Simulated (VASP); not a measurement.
# CoPdO2 in VASP: single point with PBEsol

Aim: the single point of CoPdO2 with PBEsol.

Program: VASP 6.6.1. These are calculated values, not measurements. Logs are shortened: lines on timing, memory, paths and dates and some standing lists are left out, and cuts for length are marked.

### 1 The cell of the first run

The cell holds a slab with vacuum, 8 atoms: a = 2.815 Å, b = 2.815 Å, c = 24.764 Å, α = 90.00°, β = 90.00°, γ = 120.00°.

### 2 Single point, PBEsol

Input file INCAR:

```
ALGO = Normal
DIPOL = 0.5 0.5 0.490
EDIFF = 1E-6
ENCUT = 520
GGA = PS
IDIPOL = 3
ISIF = 2
ISMEAR = 0
LASPH = True
LCHARG = False
LDIPOL = True
LREAL = False
LWAVE = False
NBANDS = 41
NELM = 80
PREC = Accurate
SIGMA = 0.1
```

Input file KPOINTS:

```
k-points
0
Gamma
  12 12 1
```

Input file POSCAR:

```
CoPdO2
1.0
    2.8149341058      0.0000000000      0.0000000000
   -1.4074670529      2.4378044456      0.0000000000
    0.0000000000      0.0000000000     24.7644771190
O Co Pd
4 2 2
Direct
    0.0000000000      0.0000000000      0.3044047595
    0.6666666667      0.3333333333      0.3794295273
    0.6666666667      0.3333333333      0.5394758477
    0.3333333333      0.6666666667      0.6167738784
    0.3333333333      0.6666666667      0.3400258130
    0.0000000000      0.0000000000      0.5782475041
    0.6666666667      0.3333333333      0.4592247421
    0.3333333333      0.6666666667      0.6991847619
```

Potentials or basis: VASP PAW PBE potentials, release 64 (O, Co, Pd).

Command:

```
$ cat potpaw_PBE.64/O/POTCAR potpaw_PBE.64/Co/POTCAR potpaw_PBE.64/Pd/POTCAR > POTCAR
$ mpirun -np 1 vasp_std > vasp.out
```

OUTCAR:

```text
EDIFF = 1E-6
   ENCUT = 520
   GGA = PS
   ISIF = 2
   ISMEAR = 0
   LASPH = True
   LREAL = False
   NELM = 80
   PREC = Accurate

 ion  position               nearest neighbor table
   1  0.000  0.000  0.304-   5 1.85   5 1.85   5 1.85
   2  0.667  0.333  0.379-   5 1.90   5 1.90   5 1.90   7 1.98
   3  0.667  0.333  0.539-   6 1.89   6 1.89   6 1.89   7 1.99
   4  0.333  0.667  0.617-   6 1.88   6 1.88   6 1.88   8 2.04
   5  0.333  0.667  0.340-   1 1.85   1 1.85   1 1.85   2 1.90   2 1.90   2 1.90
   6  0.000  0.000  0.578-   4 1.88   4 1.88   4 1.88   3 1.89   3 1.89   3 1.89
   7  0.667  0.333  0.459-   2 1.98   3 1.99
   8  0.333  0.667  0.699-   4 2.04

  LATTYP: Found a hexagonal cell.
 ALAT       =     2.8149341058
 C/A-ratio  =     8.7975335081

  Lattice vectors:

 A1 = (   2.8149341058,   0.0000000000,   0.0000000000)
 A2 = (  -1.4074670529,   2.4378044456,   0.0000000000)
 A3 = (   0.0000000000,   0.0000000000,  24.7644771190)

Analysis of symmetry for initial positions (statically):
=====================================================================
 Subroutine PRICEL returns:
 Original cell was already a primitive cell.

 Routine SETGRP: Setting up the symmetry group for a
 hexagonal supercell.

 Subroutine GETGRP returns: Found  6 space group operations
 (whereof  6 operations were pure point group operations)
 out of a pool of 24 trial point group operations.

The static configuration has the point symmetry C_3v.

Analysis of symmetry for dynamics (positions and initial velocities):
=====================================================================
 Subroutine PRICEL returns:
 Original cell was already a primitive cell.

 Routine SETGRP: Setting up the symmetry group for a
 hexagonal supercell.

 Subroutine GETGRP returns: Found  6 space group operations
 (whereof  6 operations were pure point group operations)
 out of a pool of 24 trial point group operations.

The dynamic configuration has the point symmetry C_3v.

 Subroutine INISYM returns: Found  6 space group operations
 (whereof  6 operations are pure point group operations),
 and found     1 'primitive' translations

----------------------------------------------------------------------------------------

                                     Primitive cell

  volume of cell :     169.9403

  direct lattice vectors                    reciprocal lattice vectors
     2.814934106  0.000000000  0.000000000     0.355248103  0.205102588  0.000000000
    -1.407467053  2.437804446  0.000000000     0.000000000  0.410205175  0.000000000
     0.000000000  0.000000000 24.764477119     0.000000000  0.000000000  0.040380421

  length of vectors
     2.814934106  2.814934106 24.764477119     0.410205175  0.410205175  0.040380421

  position of ions in fractional coordinates (direct lattice)
     0.000000000  0.000000000  0.304404760
     0.666666667  0.333333333  0.379429527
     0.666666667  0.333333333  0.539475848
     0.333333333  0.666666667  0.616773878
     0.333333333  0.666666667  0.340025813
     0.000000000  0.000000000  0.578247504
     0.666666667  0.333333333  0.459224742
     0.333333333  0.666666667  0.699184762

  ion indices of the primitive-cell ions
   primitive index   ion index
                 1           1
                 2           2
                 3           3
                 4           4
                 5           5
                 6           6
                 7           7
                 8           8

----------------------------------------------------------------------------------------

 KPOINTS: k-points

Automatic generation of k-mesh.
 Grid dimensions read from file:
 generate k-points for:   12   12    1

 Generating k-lattice:

  Cartesian coordinates                     Fractional coordinates (reciprocal lattice)
     0.029604009  0.017091882  0.000000000     0.083333333 -0.000000000  0.000000000
     0.000000000  0.034183765  0.000000000     0.000000000  0.083333333  0.000000000
     0.000000000  0.000000000  0.040380421     0.000000000  0.000000000  1.000000000

  Length of vectors
     0.034183765  0.034183765  0.040380421

  Shift w.r.t. Gamma in fractional coordinates (k-lattice)
     0.000000000  0.000000000  0.000000000

 Subroutine IBZKPT returns following result:
 ===========================================

 Found     19 irreducible k-points:

 Following reciprocal coordinates:
            Coordinates               Weight
  0.000000  0.000000  0.000000      1.000000
  0.083333  0.000000  0.000000      6.000000
  0.166667  0.000000  0.000000      6.000000
  0.250000  0.000000  0.000000      6.000000
  0.333333  0.000000  0.000000      6.000000
  0.416667 -0.000000  0.000000      6.000000
[... 11 lines left out ...]
  0.333333  0.250000  0.000000     12.000000
  0.333333  0.333333  0.000000      2.000000
   k-points           NKPTS =     19   k-points in BZ     NKDIM =     19   number of bands    NBANDS=     41
   number of dos      NEDOS =    301   number of ions     NIONS =      8
   total plane-waves  NPLWV = 110592
   dimension x,y,z NGX =    24 NGY =   24 NGZ =  192
   dimension x,y,z NGXF=    48 NGYF=   48 NGZF=  384
   ions per type =               4   2   2
   NGX,Y,Z   is equivalent  to a cutoff of  14.17, 14.17, 12.89 a.u.
   NGXF,Y,Z  is equivalent  to a cutoff of  28.35, 28.35, 25.78 a.u.
 SYSTEM =  unknown system
   PREC   = accura    normal or accurate (medium, high low for compatibility)
   ISTART =      0    job   : 0-new  1-cont  2-samecut
   ICHARG =      2    charge: 1-file 2-atom 10-const
   ISPIN  =      1    spin polarized calculation?
   LNONCOLLINEAR =      F non collinear calculations
   LSORBIT =      F    spin-orbit coupling
   LASPH  =      T    aspherical Exc in radial PAW
   ENCUT  =  520.0 eV  38.22 Ry    6.18 a.u.   5.23  5.23 46.05*2*pi/ulx,y,z
   NELM   =     80;   NELMIN=  2; NELMDL= -5     # of ELM steps
   EDIFF  = 0.1E-05   stopping-criterion for ELM
   LREAL  =      F    real-space projection
   EDIFFG = 0.1E-04   stopping-criterion for IOM
   NSW    =      0    number of steps for IOM
   IBRION =     -1    ionic relax: 0-MD 1-quasi-New 2-CG
   NFREE  =      0    steps in history (QN), initial steepest desc. (CG)
   ISIF   =      2    stress and relaxation
   ISYM   =      2    0-nonsym 1-usesym 2-fastsym
   POTIM  = 0.5000    time-step for ionic-motion
   TEBEG  =    0.0;   TEEND  =   0.0 temperature during run
   PSTRESS=    0.0 pullay stress
   NELECT =      62.0000    total number of electrons
   NUPDOWN=      -1.0000    fix difference up-down
   EMIN   =  10.00;   EMAX   =-10.00  energy-range for DOS
   EFERMI =   0.00;   METHOD = LEGACY
   ISMEAR =     0;   SIGMA  =   0.10  broadening in eV -4-tet -1-fermi 0-gaus
   EFERMI_NEDOS =   21; number of points for ismear=-14 and -15
   IALGO  =     38    algorithm
   IMIX   =      4    mixing-type and parameters
     AMIX     =   0.40;   BMIX     =  1.00
     AMIX_MAG =   1.60;   BMIX_MAG =  1.00
  volume/ion in A,a.u.               =      21.24       143.35
  Fermi-wavevector in a.u.,A,eV,Ry     =   1.169787  2.210576 18.618222  1.368401
  Thomas-Fermi vector in A             =   2.306254
   LORBIT       =      0    0 simple, 1 ext, 2 COOP (PROOUT), +10 PAW based schemes
   GGA     = PS    functional components
   LHFCALC =     F    Hartree Fock is set to
   AEXX    =    0.0000 exact exchange contribution
   IVDW    =     0    specifies the selected vdW correction
   LEPSILON=     F    determine dielectric tensor
   LRPA    =     F    only Hartree local field effects (RPA)
 non-spin polarized calculation
 Gauss-broadening in eV      SIGMA  =   0.10
  energy-cutoff  :      520.00
  volume of cell :      169.94
 maximum number of plane-waves:      4624
 NGX is ok and might be reduce to    24
   NGX = 11   NGY = 11   NGZ = 93

 dipolmoment           0.000000      0.000000      0.003722 electrons x Angstroem

 number of electron      62.0000013 magnetization

 dipolmoment           0.000000      0.000000     -0.098766 electrons x Angstroem

 Free energy of the ion-electron system (eV)
  ---------------------------------------------------
  ext. energy  EPLUGINS =         0.00000000
  ---------------------------------------------------
  free energy    TOTEN  =       -53.91960361 eV

  energy without entropy =      -53.87340276  energy(sigma->0) =      -53.89650318

 E-fermi :   0.4969     XC(G=0):  -6.6681

 val. band max:        0.4831833327   @ k =   0.4167   0.1667   0.0000
 cond. band min:       0.4979290601   @ k =   0.2500   0.1667   0.0000
 fundamental gap:      0.0147457274
 Fermi energy:         0.4969492908

 k-point     1 :       0.0000    0.0000    0.0000
  band No.  band energies     occupation
      1     -20.6144      2.00000
      2     -20.0012      2.00000
      3     -18.7896      2.00000
      4     -17.6722      2.00000
      5      -7.8826      2.00000
      6      -6.5983      2.00000
[... 33 lines left out ...]
     40       5.8182      0.00000
     41       6.4857      0.00000

 k-point     2 :       0.0833    0.0000    0.0000
  band No.  band energies     occupation
      1     -20.5299      2.00000
      2     -19.9168      2.00000
      3     -18.7803      2.00000
      4     -17.6682      2.00000
      5      -7.8022      2.00000
      6      -6.5927      2.00000
[... 33 lines left out ...]
     40       6.0749      0.00000
     41       6.8067      0.00000

 k-point     3 :       0.1667    0.0000    0.0000
  band No.  band energies     occupation
      1     -20.2902      2.00000
      2     -19.6789      2.00000
      3     -18.7568      2.00000
      4     -17.6585      2.00000
      5      -7.5919      2.00000
      6      -6.6748      2.00000
[... 33 lines left out ...]
     40       6.7426      0.00000
     41       7.6595      0.00000

 k-point     4 :       0.2500    0.0000    0.0000
  band No.  band energies     occupation
      1     -19.9371      2.00000
      2     -19.3347      2.00000
      3     -18.7310      2.00000
      4     -17.6476      2.00000
      5      -7.3682      2.00000
      6      -6.8828      2.00000
[... 605 lines left out ...]
     40      10.4247      0.00000
     41      11.1195      0.00000

 k-point    18 :       0.3333    0.2500    0.0000
  band No.  band energies     occupation
      1     -18.9351      2.00000
      2     -18.7632      2.00000
      3     -18.4509      2.00000
      4     -17.5487      2.00000
      5      -7.1478      2.00000
      6      -6.8772      2.00000
[... 33 lines left out ...]
     40       9.5669      0.00000
     41      10.2696      0.00000

 k-point    19 :       0.3333    0.3333    0.0000
  band No.  band energies     occupation
      1     -18.8823      2.00000
      2     -18.7539      2.00000
      3     -18.4150      2.00000
      4     -17.5254      2.00000
      5      -6.9378      2.00000
      6      -6.8061      2.00000
[... 33 lines left out ...]
     40       8.1275      0.00000
     41       8.3223      0.00000

------------------------ aborting loop because EDIFF is reached ----------------------------------------

 vacuum level on the upper side and lower side of the slab       (xc-potential included)        -1.285         1.266

  FORCE on cell =-STRESS in cart. coord.  units (eV):
  Direction    XX          YY          ZZ          XY          YZ          ZX
  --------------------------------------------------------------------------------------
  -------------------------------------------------------------------------------------
  Total       -1.6783102     -1.6783102     -0.0250233      0.0000000     -0.0000000      0.0000000
  in kB      -15.8229175    -15.8229175     -0.2359168      0.0000000     -0.0000000      0.0000000
  external PRESSURE =     -10.6272506 kB  Pullay stress =       0.0000000 kB

 VOLUME and BASIS-vectors are now :
 -----------------------------------------------------------------------------
  energy-cutoff  :      520.00
  volume of cell :      169.94
      direct lattice vectors                 reciprocal lattice vectors
     2.814934106  0.000000000  0.000000000     0.355248103  0.205102588  0.000000000
    -1.407467053  2.437804446  0.000000000     0.000000000  0.410205175  0.000000000
     0.000000000  0.000000000 24.764477119     0.000000000  0.000000000  0.040380421

 POSITION                                       TOTAL-FORCE (eV/Angst)
 -----------------------------------------------------------------------------------
      0.00000      0.00000      7.53842        -0.000000     -0.000000     -0.023293
      1.40747      0.81260      9.39637         0.000000     -0.000000      0.024079
      1.40747      0.81260     13.35984         0.000000      0.000000     -0.035051
     -0.00000      1.62520     15.27408        -0.000000      0.000000      0.048335
     -0.00000      1.62520      8.42056        -0.000000     -0.000000      0.002487
      0.00000      0.00000     14.32000         0.000000     -0.000000     -0.005184
      1.40747      0.81260     11.37246        -0.000000      0.000000      0.002453
     -0.00000      1.62520     17.31495        -0.000000     -0.000000     -0.013827
 -----------------------------------------------------------------------------------
    total drift:                               -0.000000      0.000000      0.000485

  FREE ENERGIE OF THE ION-ELECTRON SYSTEM (eV)
  ---------------------------------------------------
  free  energy   TOTEN  =       -53.9196036061 eV

  energy  without entropy=      -53.8734027638  energy(sigma->0) =      -53.89650318

 vacuum level on the upper side and lower side of the slab         5.216         7.831
```

Wall time 16 min (1 thread of AMD EPYC 7R43 (Zen 3), shared host); peak memory 0.34 GiB.

Results:

```
Free energy            : -53.9196 eV
Largest force          : 0.048 eV/Å
Band gap on the k mesh : zero (band 31 reaches 0.66 eV, above the bottom of band 32 at 0.20 eV)
```

Forces on the atoms (eV/Å):
```
O    0.000  0.000 -0.023
O    0.000  0.000  0.024
O    0.000  0.000 -0.035
O    0.000  0.000  0.048
Co   0.000  0.000  0.002
Co   0.000  0.000 -0.005
Pd   0.000  0.000  0.002
Pd   0.000  0.000 -0.014
```

Caveat: the PAW data sets were made with another functional, which shifts forces and pressure a little; the run has no spin polarisation; semilocal functionals often make such compounds metallic where correlation or magnetic order opens a gap, which also shifts bond lengths. With open d or f shells a metallic result of PBEsol can be an artefact of self-interaction; +U or a hybrid may open a gap.
